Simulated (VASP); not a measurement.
Runs of VASP 6.6.1 on PIr2. The structure is that of space group Fm-3m (No. 225), or close to it. The cells are those of the table. 

```csv
task,cell,k mesh,gap on the mesh (eV),pressure (GPa)
relaxation of cell and atoms,"relaxed from a = 3.914 Å, angles 60.0°, 3 atoms",14 × 14 × 14,none,0.0
single point,"a = 3.996 Å, angles 60.0°, 3 atoms",14 × 14 × 14,none,-21.9
single point,"a = 3.914 Å, angles 60.0°, 3 atoms",6 × 6 × 6,none,-5.8
single point,"a = 3.844 Å, angles 60.0°, 3 atoms",14 × 14 × 14,none,(a)
single point,"a = 3.804 Å, angles 60.0°, 3 atoms",14 × 14 × 14,none,25.4
```

Alike in all rows: level PBEsol+D3(BJ); potentials or basis VASP PAW PBE potentials, release 64 (P, Ir); no spin polarisation; cutoff (eV) 500; smearing gaussian 0.1 eV.

**Question.** Fill in the values left out.

**Answer.** (a) 12.4.

Caveats: the PAW data sets were made with another functional, which shifts forces and pressure a little; spin-orbit coupling is left out, which moves the levels of the heavy elements; the cell stands under tension (at least some runs); the cell stands under pressure (at least some runs).

A k mesh can miss the band edges, and the runs leave out spin-orbit coupling on Ir.

A gap of «none» marks levels without a gap at the run's occupations.

Wall times with 3 atoms in the input: PBEsol+D3(BJ) single point (4 runs), 16 to 62 s each; PBEsol+D3(BJ) cell relaxation, 3.4 min. They ran on one MPI rank of Intel Xeon (Emerald Rapids) or Intel Xeon 8481C. Launch command: `mpirun -np 1 vasp_std > vasp.out`. Each time covers all that its run computed. The hosts were shared with other jobs.
